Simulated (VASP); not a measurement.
Runs of VASP 6.6.1 on LiBr. The structure is that of space group Fm-3m (No. 225), or close to it. The cells are those of the table. 

| cell | k mesh | smearing | gap on the mesh (eV) | pressure (GPa) |
| --- | --- | --- | --- | --- |
| a = 3.825 Å, angles 60.0°, 2 atoms | 6 × 6 × 6 | gaussian 0.05 eV | 4.89 | -1.6 |
| a = 3.847 Å, angles 60.0°, 2 atoms | 6 × 6 × 6 | gaussian 0.05 eV | (a) | -2.1 |
| a = 3.755 Å, angles 60.0°, 2 atoms | 8 × 8 × 8 | gaussian 0.02 eV | 5.17 | 0.0 |
| a = 3.755 Å, angles 60.0°, 2 atoms | 6 × 6 × 6 | gaussian 0.05 eV | 5.17 | 0.0 |

Alike in all rows: task single point; level LDA; potentials or basis VASP PAW LDA potentials, release 64 (Li_sv, Br); no spin polarisation; cutoff (eV) 750.

**Question.** Estimate the missing entries.

**Answer.** (a) 4.81.

A k mesh can miss the band edges, and the runs leave out spin-orbit coupling on Br.

Time and hardware: 4 timed runs behind this (LDA single point; inputs of 2 atoms) needed 10 to 18 s of wall time each, on one MPI rank of Intel Xeon Platinum 8259CL (Skylake/Cascade Lake). The hosts were shared with other jobs, which can slow a run.
